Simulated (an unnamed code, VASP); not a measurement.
**Two plane-wave programs on Ca**

```
CELL_PARAMETERS angstrom
0.00000 2.79420 2.79420
2.79420 0.00000 2.79420
2.79420 2.79420 0.00000
ATOMIC_POSITIONS crystal
Ca 0.00000 0.00000 0.00000
```

Alike in both runs: task single point; functional PBEsol; k mesh 8 × 8 × 8; occupations gaussian, width 0.1 eV; no spin polarisation.

|  | VASP | unnamed code |
| --- | --- | --- |
| version | VASP 6.6.1 | unnamed code |
| potentials or method | VASP PAW PBE potentials, release 64 (Ca_sv) | unnamed-code PAW |
| plane-wave cutoff (eV) | 520 | 420 |
| valence electrons in the cell | 10 | 10 |

```tsv
	VASP	unnamed code	unnamed code less VASP
gap on the k mesh at the Fermi level (eV)	none	none	-
pressure (GPa)	-1.2	-1.2	+0.01
```

VASP's potentials were made for PBE, not for PBEsol. A gap of «none» marks a metal or a gap that the smearing closes.

Time and hardware:

|  | VASP | unnamed code |
| --- | --- | --- |
| wall time | not given | 1.1 s |
| run on | 1 core | 1 thread |
| processor | Intel Xeon Platinum 8488C (Sapphire Rapids) | Intel Xeon at 2.3 GHz |
| launch command | `mpirun -np 1 vasp_std > vasp.out` | `dft run input.yaml --threads 1 --pin off --max-ram 3584MiB --backend cpu --events-out ev --progress --plain --runs-dir out` |

Each run was timed once on a host shared with other jobs, which can slow it. A run may also have computed things that aren't shown. The unnamed code was a development build. These times show the scale of the cost.
